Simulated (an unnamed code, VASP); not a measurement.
One calculation of AlN, two programs

File INCAR:

```
ALGO = Normal
EDIFF = 1E-7
EDIFFG = -0.01
ENCUT = 600
GGA = PE
IBRION = 2
ISIF = 3
ISMEAR = 0
LASPH = True
LCHARG = False
LREAL = False
LWAVE = False
NELM = 100
NSW = 100
PREC = Accurate
SIGMA = 0.02
```

File KPOINTS:

```
k-points
0
Gamma
  10 10 6
```

The input POSCAR:

```
AlN
1.0
    2.6922556324      0.0000000000      0.0000000000
    0.0000000000      2.6922556324      0.0000000000
    0.0000000000      0.0000000000      4.6208098630
Al N
1 1
Direct
    0.5000000000      0.5000000000      0.5000000000
    0.0000000000      0.0000000000      0.5000000000
```

Input for the unnamed code:

```yaml
crystal:
  lattice:
    - [2.6922556324, 0.0, 0.0]
    - [0.0, 2.6922556324, 0.0]
    - [0.0, 0.0, 4.620809863]
  atoms:
    - { symbol: Al, position: [0.5, 0.5, 0.5] }
    - { symbol: "N", position: [0.0, 0.0, 0.5] }
basis:
  ecutwfc: 420
kpoints:
  mp_grid: { grid: [10, 10, 6] }
hamiltonian:
  xc: pbe
scf:
  occupations: { method: gaussian, width: 0.02 }
output:
  forces: true
  stress: true
  eigenvalues: true
relax:
  adjacent_minimum: "off"
  f_tol: 0.01
  max_steps: 80
  cell: { stress_tol: 0.05 }
```

Alike in both runs: task relaxation of cell and atoms; functional PBE; k mesh 10 × 10 × 6; occupations gaussian, width 0.02 eV; no spin polarisation.

|  | VASP | unnamed code |
| --- | --- | --- |
| version | VASP 6.6.1 | unnamed code |
| potentials or method | VASP PAW PBE potentials, release 64 (Al, N) | scalar-relativistic, plane waves, PAW |
| plane-wave cutoff (eV) | 600 | 420 |
| valence electrons in the cell | 8 | 8 |

VASP gave:

| Item | Value |
| --- | --- |
| gap on the k mesh at the Fermi level, each at its own relaxed structure (eV) | 0.79 |
| relaxed volume (Å³/atom) | 16.73 |
| relaxed length of the cell vector where the two differ most in proportion (Å) | 4.622 |

Problem. What did the unnamed code give for the same quantities?

Solution. gap on the k mesh at the Fermi level, each at its own relaxed structure (eV): 0.94; relaxed volume (Å³/atom): 18.13; relaxed length of the cell vector where the two differ most in proportion (Å): 5.003.

One of these differences is far larger than is usual between the two programs; its cause wasn't traced.

Time and hardware:

|  | unnamed code | VASP |
| --- | --- | --- |
| wall time | 20 s | not given |
| run on | 1 thread | 1 core |
| processor | Arm Neoverse V2 | Intel Xeon Platinum 8259CL (Skylake/Cascade Lake) |
| launch command | `dft run input.yaml --threads 1 --pin off --max-ram 2048MiB --backend cpu --events-out ev --progress --plain --runs-dir out` | `mpirun -np 1 vasp_std > vasp.out` |

Each time is that of a single run on a host shared with other jobs, which can slow it. The unnamed code's time covers its whole relaxation, of 15 steps. The unnamed code was a development build.
